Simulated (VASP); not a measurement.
Wanted: the native input for a VASP 6.6.1 run.

- Task: relaxation of cell and atoms
- Functional: PBE
- Potentials or basis: VASP PAW PBE potentials, release 64 (In_d, Sb)
- Cutoff: 600 eV
- k mesh: 12 × 12 × 12
- Occupations: fermi-dirac, width 0.1 eV
- Spin: no spin polarisation
- Target pressure: 10 GPa
- Dipole correction: no
- Further INCAR settings: ALGO = Normal; EDIFF = 1e-06; IBRION = 2; EDIFFG = -0.005; NSW = 32; ISIF = 3

The structure of InSb (CsCl type) lies in POSCAR:

```
InSb
1.0
    3.6177032985      0.0000000000      0.0000000000
    0.0000000000      3.6177032985      0.0000000000
    0.0000000000      0.0000000000      3.6177032985
In Sb
1 1
Direct
    0.0000000000      0.0000000000      0.0000000000
    0.5000000000      0.5000000000      0.5000000000
```

These files were run (other wordings do the same):

INCAR

```
SYSTEM = InSb
PREC = Accurate ; ENCUT = 600
EDIFF = 1E-6 ; ISMEAR = -1
SIGMA = 0.1 ; LREAL = .False.
LASPH = .True. ; NELM = 100
ALGO = Normal ; ISIF = 3
LWAVE = .False. ; LCHARG = .False.
GGA = PE ; IBRION = 2
NSW = 32 ; EDIFFG = -0.005
PSTRESS = 100.0
```

KPOINTS

```
Automatic mesh
0
Gamma
  12 12 12
  0 0 0
```

Potentials or basis: VASP PAW PBE potentials, release 64 (In_d, Sb).

The run is started by

```bash
$ cat potpaw_PBE.64/In_d/POTCAR potpaw_PBE.64/Sb/POTCAR > POTCAR
$ mpirun -np 1 vasp_std > vasp.out
```

It gave:

```json
{"Relaxed volume": "23.66 Å³/atom", "Relaxed cell": "a = 3.617 Å, b = 3.617 Å, c = 3.617 Å, α = 90.00°, β = 90.00°, γ = 90.00°", "Space group after relaxing (to 0.1 Å)": "Pm-3m (No. 221)", "Energy change on relaxing (the run minimises the enthalpy)": "+0.6 meV/atom", "Ionic steps": "3", "Pressure after relaxing": "10.0 GPa"}
```

Caveat: the cell is relaxed towards a set pressure, so the run minimises the enthalpy, not the energy; the highest band is partly filled, so the run has too few bands.

Run time: 33 s on 1 thread of Intel(R) Xeon(R) 6975P-C (Granite Rapids), on a shared host, peak memory 0.22 GiB.
